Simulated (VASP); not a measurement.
# Ge in VASP: notebook, part 2 of 3

VASP 6.6.1.

### Step 4. Single point, PBE

Contents of INCAR:

```
PREC     = Accurate       # precision mode
ENCUT    = 520            # plane-wave cutoff, eV
EDIFF    = 1E-6           # SCF threshold, eV
ISMEAR   = 0              # smearing method
SIGMA    = 0.1            # smearing width, eV
LREAL    = F              # projectors in reciprocal space
LASPH    = T              # aspherical terms in the spheres
NELM     = 60             # most SCF steps
ALGO     = Normal         # electronic algorithm
ISIF     = 2              # what is computed and relaxed
LWAVE    = F              # write WAVECAR
LCHARG   = T              # write CHGCAR
GGA      = PE             # functional
LELF     = T              # ELF
LVHAR    = T            
NBANDS   = 36             # bands
```

Contents of KPOINTS:

```
Automatic mesh
0
Gamma
  6 6 2
```

Contents of POSCAR:

```
Ge
1.0
    3.8553294305      0.0000000000      0.0000000000
   -1.9276647152      3.3388132267      0.0000000000
    0.0000000000      0.0000000000      6.3009099894
Ge
4
Direct
    0.0000000000      0.0000000000     -0.1225925254
    0.0000000000      0.0000000000      0.3774074746
    0.3333333333      0.6666666667      0.1275925254
    0.6666666667      0.3333333333      0.6275925254
```

Potentials or basis: VASP PAW PBE potentials, release 64 (Ge_d).

Launch:

```console
cat potpaw_PBE.64/Ge_d/POTCAR > POTCAR
mpirun -np 1 vasp_std > vasp.out
```

OUTCAR:

```text
PREC = Accurate
   ENCUT = 520
   EDIFF = 1E-6
   ISMEAR = 0
   LREAL = F
   LASPH = T
   NELM = 60
   ISIF = 2
   GGA = PE

 ion  position               nearest neighbor table
   1  0.000  0.000  0.877-   4 2.73   4 2.73   4 2.73   3 2.73   3 2.73   3 2.73
   2  0.000  0.000  0.377-   3 2.73   3 2.73   3 2.73   4 2.73   4 2.73   4 2.73
   3  0.333  0.667  0.128-   2 2.73   2 2.73   2 2.73   1 2.73   1 2.73   1 2.73
   4  0.667  0.333  0.628-   1 2.73   1 2.73   1 2.73   2 2.73   2 2.73   2 2.73

  LATTYP: Found a hexagonal cell.
 ALAT       =     3.8553294305
 C/A-ratio  =     1.6343376365

  Lattice vectors:

 A1 = (   3.8553294305,   0.0000000000,   0.0000000000)
 A2 = (  -1.9276647152,   3.3388132267,   0.0000000000)
 A3 = (   0.0000000000,   0.0000000000,   6.3009099894)

Analysis of symmetry for initial positions (statically):
=====================================================================
 Subroutine PRICEL returns:
 Original cell was already a primitive cell.

 Routine SETGRP: Setting up the symmetry group for a
 hexagonal supercell.

 Subroutine GETGRP returns: Found 12 space group operations
 (whereof  6 operations were pure point group operations)
 out of a pool of 24 trial point group operations.

The static configuration has the point symmetry C_3v.
 The point group associated with its full space group is C_6v.

Analysis of symmetry for dynamics (positions and initial velocities):
=====================================================================
 Subroutine PRICEL returns:
 Original cell was already a primitive cell.

 Routine SETGRP: Setting up the symmetry group for a
 hexagonal supercell.

 Subroutine GETGRP returns: Found 12 space group operations
 (whereof  6 operations were pure point group operations)
 out of a pool of 24 trial point group operations.

The dynamic configuration has the point symmetry C_3v.
 The point group associated with its full space group is C_6v.

 Subroutine INISYM returns: Found 12 space group operations
 (whereof  6 operations are pure point group operations),
 and found     1 'primitive' translations

----------------------------------------------------------------------------------------

                                     Primitive cell

  volume of cell :      81.1067

  direct lattice vectors                    reciprocal lattice vectors
     3.855329430  0.000000000  0.000000000     0.259381207  0.149753810  0.000000000
    -1.927664715  3.338813227  0.000000000     0.000000000  0.299507619  0.000000000
     0.000000000  0.000000000  6.300909989     0.000000000  0.000000000  0.158707235

  length of vectors
     3.855329430  3.855329430  6.300909989     0.299507619  0.299507619  0.158707235

  position of ions in fractional coordinates (direct lattice)
     0.000000000  0.000000000  0.877407475
     0.000000000  0.000000000  0.377407475
     0.333333333  0.666666667  0.127592525
     0.666666667  0.333333333  0.627592525

  ion indices of the primitive-cell ions
   primitive index   ion index
                 1           1
                 2           2
[... 28 lines left out ...]

 Following reciprocal coordinates:
            Coordinates               Weight
  0.000000  0.000000  0.000000      1.000000
  0.166667  0.000000  0.000000      6.000000
  0.333333  0.000000  0.000000      6.000000
  0.500000 -0.000000  0.000000      3.000000
  0.166667  0.166667  0.000000      6.000000
  0.333333  0.166667  0.000000     12.000000
  0.333333  0.333333  0.000000      2.000000
  0.000000  0.000000  0.500000      1.000000
  0.166667  0.000000  0.500000      6.000000
  0.333333  0.000000  0.500000      6.000000
  0.500000 -0.000000  0.500000      3.000000
  0.166667  0.166667  0.500000      6.000000
  0.333333  0.166667  0.500000     12.000000
  0.333333  0.333333  0.500000      2.000000
   k-points           NKPTS =     14   k-points in BZ     NKDIM =     14   number of bands    NBANDS=     36
   number of dos      NEDOS =    301   number of ions     NIONS =      4
   total plane-waves  NPLWV =  43200
   dimension x,y,z NGX =    30 NGY =   30 NGZ =   48
   dimension x,y,z NGXF=    60 NGYF=   60 NGZF=   96
   ions per type =               4
   NGX,Y,Z   is equivalent  to a cutoff of  12.94, 12.94, 12.66 a.u.
   NGXF,Y,Z  is equivalent  to a cutoff of  25.87, 25.87, 25.33 a.u.
 SYSTEM =  unknown system
   PREC   = accura    normal or accurate (medium, high low for compatibility)
   ISTART =      0    job   : 0-new  1-cont  2-samecut
   ICHARG =      2    charge: 1-file 2-atom 10-const
   ISPIN  =      1    spin polarized calculation?
   LNONCOLLINEAR =      F non collinear calculations
   LSORBIT =      F    spin-orbit coupling
   LASPH  =      T    aspherical Exc in radial PAW
   ENCUT  =  520.0 eV  38.22 Ry    6.18 a.u.   7.17  7.17 11.72*2*pi/ulx,y,z
   NELM   =     60;   NELMIN=  2; NELMDL= -5     # of ELM steps
   EDIFF  = 0.1E-05   stopping-criterion for ELM
   LREAL  =      F    real-space projection
   EDIFFG = 0.1E-04   stopping-criterion for IOM
   NSW    =      0    number of steps for IOM
   IBRION =     -1    ionic relax: 0-MD 1-quasi-New 2-CG
   NFREE  =      0    steps in history (QN), initial steepest desc. (CG)
   ISIF   =      2    stress and relaxation
   ISYM   =      2    0-nonsym 1-usesym 2-fastsym
   POTIM  = 0.5000    time-step for ionic-motion
   TEBEG  =    0.0;   TEEND  =   0.0 temperature during run
   PSTRESS=    0.0 pullay stress
   NELECT =      56.0000    total number of electrons
   NUPDOWN=      -1.0000    fix difference up-down
   EMIN   =  10.00;   EMAX   =-10.00  energy-range for DOS
   EFERMI =   0.00;   METHOD = LEGACY
   ISMEAR =     0;   SIGMA  =   0.10  broadening in eV -4-tet -1-fermi 0-gaus
   EFERMI_NEDOS =   21; number of points for ismear=-14 and -15
   IALGO  =     38    algorithm
   IMIX   =      4    mixing-type and parameters
     AMIX     =   0.40;   BMIX     =  1.00
     AMIX_MAG =   1.60;   BMIX_MAG =  1.00
  volume/ion in A,a.u.               =      20.28       136.83
  Fermi-wavevector in a.u.,A,eV,Ry     =   1.446945  2.734329 28.485816  2.093648
  Thomas-Fermi vector in A             =   2.564955
   LORBIT       =      0    0 simple, 1 ext, 2 COOP (PROOUT), +10 PAW based schemes
   GGA     = PE    functional components
   LHFCALC =     F    Hartree Fock is set to
   AEXX    =    0.0000 exact exchange contribution
   IVDW    =     0    specifies the selected vdW correction
   LEPSILON=     F    determine dielectric tensor
   LRPA    =     F    only Hartree local field effects (RPA)
 non-spin polarized calculation
 Gauss-broadening in eV      SIGMA  =   0.10
  energy-cutoff  :      520.00
  volume of cell :       81.11
 maximum number of plane-waves:      2208
 NGX is ok and might be reduce to    30

 number of electron      55.9999958 magnetization

 Free energy of the ion-electron system (eV)
  ---------------------------------------------------
  ext. energy  EPLUGINS =         0.00000000
  ---------------------------------------------------
  free energy    TOTEN  =       -17.20212626 eV

  energy without entropy =      -17.19466786  energy(sigma->0) =      -17.19839706

 E-fermi :   5.7733     XC(G=0): -10.7861

 val. band max:        5.6848595385   @ k =   0.1667   0.1667   0.0000
 cond. band min:       5.8522698684   @ k =   0.3333   0.0000   0.5000
 fundamental gap:      0.1674103299
 Fermi energy:         5.7732686706

 k-point     1 :       0.0000    0.0000    0.0000
  band No.  band energies     occupation
      1     -18.8651      2.00000
      2     -18.8651      2.00000
      3     -18.8336      2.00000
      4     -18.8336      2.00000
      5     -18.8194      2.00000
      6     -18.7620      2.00000
[... 535 lines left out ...]
     35      13.5109      0.00000
     36      13.5109      0.00000

------------------------ aborting loop because EDIFF is reached ----------------------------------------

  FORCE on cell =-STRESS in cart. coord.  units (eV):
  Direction    XX          YY          ZZ          XY          YZ          ZX
  --------------------------------------------------------------------------------------
  -------------------------------------------------------------------------------------
  Total        0.0225942      0.0225942      0.0080594      0.0000000      0.0000000      0.0000000
  in kB        0.4463254      0.4463254      0.1592055      0.0000000      0.0000000      0.0000000
  external PRESSURE =       0.3506187 kB  Pullay stress =       0.0000000 kB

 VOLUME and BASIS-vectors are now :
 -----------------------------------------------------------------------------
  energy-cutoff  :      520.00
  volume of cell :       81.11
      direct lattice vectors                 reciprocal lattice vectors
     3.855329430  0.000000000  0.000000000     0.259381207  0.149753810  0.000000000
    -1.927664715  3.338813227  0.000000000     0.000000000  0.299507619  0.000000000
     0.000000000  0.000000000  6.300909989     0.000000000  0.000000000  0.158707235

 POSITION                                       TOTAL-FORCE (eV/Angst)
 -----------------------------------------------------------------------------------
      0.00000      0.00000      5.52847         0.000000     -0.000000      0.002362
      0.00000      0.00000      2.37801        -0.000000     -0.000000      0.002362
     -0.00000      2.22588      0.80395        -0.000000     -0.000000     -0.002362
      1.92766      1.11294      3.95440        -0.000000      0.000000     -0.002362
 -----------------------------------------------------------------------------------
    total drift:                               -0.000001     -0.000001     -0.005238

  FREE ENERGIE OF THE ION-ELECTRON SYSTEM (eV)
  ---------------------------------------------------
  free  energy   TOTEN  =       -17.2021262570 eV

  energy  without entropy=      -17.1946678609  energy(sigma->0) =      -17.19839706
```

It took 38 s on 1 thread of Intel Xeon Platinum 8124M at 3.00GHz (Skylake/Cascade Lake), shared host; peak memory 0.19 GiB.

Results:

* Free energy: -17.2021 eV
* Pressure: 0.0 GPa
* Band gap on the k mesh: zero (bands 28 and 29 overlap by 4.15 eV)

Forces on the atoms (eV/Å):
```
Ge   0.000  0.000  0.002
Ge   0.000  0.000  0.002
Ge   0.000  0.000 -0.002
Ge   0.000  0.000 -0.002
```

Levels at points of the mesh, in eV from the Fermi level:
```tsv
k point	band 26	band 27	band 28	band 29	band 30	band 31
(0.00, 0.00, 0.00)	-0.34	0.77	1.29	1.29	2.15	2.78
(0.50, 0.00, 0.00)	-3.99	-2.53	0.95	1.26	1.35	1.63
(0.00, 0.00, 0.50)	0.35	0.35	0.35	1.15	1.15	3.51
(0.50, 0.00, 0.50)	-1.71	-1.55	-1.55	-1.09	-1.09	3.09
```

Caveat: the k points lie up to 0.50 Å⁻¹ apart, too coarse for converged energies and pressures of a metal.

### Step 5. Relaxation of cell and atoms, PBE

Contents of INCAR:

```
SYSTEM = Ge
PREC     = Accurate       ! precision mode
ENCUT    = 600            ! plane-wave cutoff, eV
EDIFF    = 1E-6           ! SCF threshold, eV
ISMEAR   = 0              ! smearing method
SIGMA    = 0.1            ! smearing width, eV
LREAL    = .FALSE.        ! projectors in reciprocal space
LASPH    = .TRUE.         ! aspherical terms in the spheres
NELM     = 80             ! most SCF steps
ALGO     = Normal         ! electronic algorithm
ISIF     = 3              ! what is computed and relaxed
LWAVE    = .FALSE.        ! write WAVECAR
LCHARG   = .FALSE.        ! write CHGCAR
GGA      = PE             ! functional
IBRION   = 2              ! ionic algorithm
NSW      = 90             ! ionic steps
EDIFFG   = -0.04          ! ionic threshold
```

Contents of KPOINTS:

```
regular mesh
0
G
  6 6 2
  0 0 0
```

Contents of POSCAR:

```
Ge
1.0
    3.4710931051      0.0000000000      0.0000000000
   -1.7355465525      3.0060548079      0.0000000000
    0.0000000000      0.0000000000      9.5419973824
Ge
4
Direct
    0.0000000000      0.0000000000      0.0000000000
    0.0000000000      0.0000000000      0.5000000000
    0.3333333333      0.6666666667      0.0050000000
    0.6666666667      0.3333333333      0.5050000000
```

Launch:

```console
cat potpaw_PBE.64/Ge_d/POTCAR > POTCAR
mpirun -np 1 vasp_std > vasp.out
```

Run time: 20 min. Hardware: 1 thread of Intel Xeon Platinum 8124M at 3.00GHz (Skylake/Cascade Lake), shared host; peak memory 0.26 GiB.

Results (log left out):

- Free energy: -17.2025 eV
- Relaxed volume: 20.44 Å³/atom
- Relaxed cell: a = 3.867 Å, b = 3.867 Å, c = 6.313 Å, α = 90.00°, β = 90.00°, γ = 120.00°
- Space group after relaxing (to 0.1 Å): P6_3/mmc (No. 194)
- Energy gained by relaxing: 1976.1 meV/atom
- Ionic steps: 32
- Pressure after relaxing: -0.2 GPa
- Largest force after relaxing: 0.031 eV/Å
- Band gap on the k mesh: zero (bands 28 and 29 overlap by 4.11 eV)

Forces on the atoms (eV/Å):
```
Ge   0.000  0.000  0.031
Ge   0.000  0.000  0.031
Ge   0.000  0.000 -0.031
Ge   0.000  0.000 -0.031
```

Stress tensor (GPa, compression positive):
```
-0.29  0.00  0.00
 0.00 -0.29  0.00
 0.00  0.00 -0.16
```

Step by step:
```
step  energy change (eV)  largest force (eV/Å)  pressure (GPa)  volume (Å³)
   1              0.0000                0.4257           50.83        99.56
   2             -1.3830                0.0253           -8.05       245.76
   3             -6.1336                0.1738           -3.83       152.93
   4             -6.3115                0.1641           -2.59       147.00
   5             -6.3961                0.1485            1.05       137.08
   6             -6.4078                0.1506           -0.18       139.94
   7             -6.4078                0.1511            0.09       139.07
   8             -6.4122                0.1790            0.10       138.75
   9             -6.4296                0.2605            0.17       137.79
  10             -6.4800                0.3973            0.26       135.89
  11             -6.6200                0.5213            0.47       132.08
  12             -6.8769                0.2883           -0.74       124.51
  13             -7.0028                0.4474           -4.73       109.47
  14             -7.0039                0.4487           -4.68       109.37
  15             -7.0074                0.4580           -4.79       109.08
  16             -7.0142                0.4742           -4.84       108.49
  17             -7.0276                0.5042           -5.00       107.31
  18             -7.0550                0.5093           -5.26       104.96
  19             -7.1541                0.3231           -5.98       100.33
  20             -7.6680                0.2008           -5.09        91.29
  21             -6.8902                0.6044           12.53        74.07
  22             -7.8002                0.1790           -2.74        86.82
  23             -7.8170                0.0839           -1.25        84.38
  24             -7.8187                0.1047           -1.54        84.86
  25             -7.8332                0.0707           -1.12        83.75
  26             -7.8411                0.0120            0.10        82.13
  27             -7.8616                0.0024            0.15        81.92
  28             -7.8995                0.0368            0.25        81.29
  29             -7.9034                0.0581            0.35        80.98
  30             -7.9034                0.0546            0.33        81.01
  31             -7.9040                0.0480            0.22        81.20
  32             -7.9044                0.0312           -0.24        81.76
```

Final structure:
```cif
data_structure
_symmetry_space_group_name_H-M 'P 1'
_symmetry_Int_Tables_number 1
_cell_length_a 3.8670
_cell_length_b 3.8670
_cell_length_c 6.3132
_cell_angle_alpha 90.000
_cell_angle_beta 90.000
_cell_angle_gamma 120.000
_cell_volume 81.76
loop_
_atom_site_label
_atom_site_type_symbol
_atom_site_fract_x
_atom_site_fract_y
_atom_site_fract_z
_atom_site_occupancy
Ge1 Ge 0.00000 0.00000 0.87602 1
Ge2 Ge 0.00000 0.00000 0.37602 1
Ge3 Ge 0.33333 0.66667 0.12898 1
Ge4 Ge 0.66667 0.33333 0.62898 1
```

Levels at points of the mesh, in eV from the Fermi level:
```csv
k point,band 24,band 25,band 26,band 27,band 28,band 29,band 30,band 31,band 32,band 33
"(0.00, 0.00, 0.00)",-1.34,-0.34,-0.34,0.78,1.27,1.27,2.10,2.76,2.76,4.14
"(0.50, 0.00, 0.00)",-6.38,-4.90,-3.95,-2.51,0.95,1.21,1.39,1.62,2.43,4.14
"(0.00, 0.00, 0.50)",-4.74,0.34,0.34,0.34,0.34,1.11,1.11,3.49,3.49,3.49
"(0.50, 0.00, 0.50)",-7.69,-1.72,-1.72,-1.54,-1.54,-1.07,-1.07,3.10,3.10,5.63
```

Caveat: the volume moved by over 15 % at a fixed basis, so the end points are rough.

(Continued in part 3 of 3.)

The gap in the log of VASP goes by the Fermi energy; the results here count the filled bands.